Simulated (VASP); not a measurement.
Wanted: the native input for a VASP 6.6.1 run.

| Item | Value |
| --- | --- |
| Task | single point |
| Functional | PBE |
| Potentials or basis | VASP PAW PBE potentials, release 64 (Pa, Sb) |
| Cutoff | 520 eV |
| k mesh | 10 × 10 × 10 |
| Occupations | gaussian, width 0.05 eV |
| Spin | collinear spin |
| Starting moments | [0.05, 0.0] μB |
| Dipole correction | no |
| Further INCAR settings | ALGO = Normal; EDIFF = 1e-06; NBANDS = 20 |

The structure of PaSb lies in POSCAR:

```
PaSb
1.0
    3.7172142772      0.0000000000      0.0000000000
    0.0000000000      3.7172142772      0.0000000000
    0.0000000000      0.0000000000      3.7172142772
Pa Sb
1 1
Direct
    0.0000000000      0.0000000000      0.0000000000
    0.5000000000      0.5000000000      0.5000000000
```

These files were run (other wordings do the same):

INCAR

```
PREC = Accurate
ENCUT = 520
EDIFF = 1E-6
ISMEAR = 0
SIGMA = 0.05
LREAL = False
LASPH = True
NELM = 150
ALGO = Normal
ISIF = 2
LWAVE = False
LCHARG = True
ISPIN = 2
MAGMOM = 0.05 0
LORBIT = 11
LMAXMIX = 6
GGA = PE
LELF = True
LVHAR = True
NBANDS = 20
```

KPOINTS

```
Automatic mesh
0
Gamma
  10 10 10
```

Potentials or basis: VASP PAW PBE potentials, release 64 (Pa, Sb).

Run with:

```bash
$ cat potpaw_PBE.64/Pa/POTCAR potpaw_PBE.64/Sb/POTCAR > POTCAR
$ mpirun -np 1 vasp_std > vasp.out
```

It gave:

```json
{
 "Pressure": "-0.1 GPa",
 "Band gap on the k mesh": "zero (filled and empty bands overlap)",
 "Net moment": "0.00 μB per cell",
 "Valence electrons inside the program's atomic spheres": "Pa 10.58; Sb 2.54"
}
```

Caveat: spin-orbit coupling is left out, which moves the levels of the heavy elements.

Run time: 53 s on 1 thread of AMD EPYC 9R45 96-Core Processor (Zen 5) (shared host), peak memory 0.22 GiB.
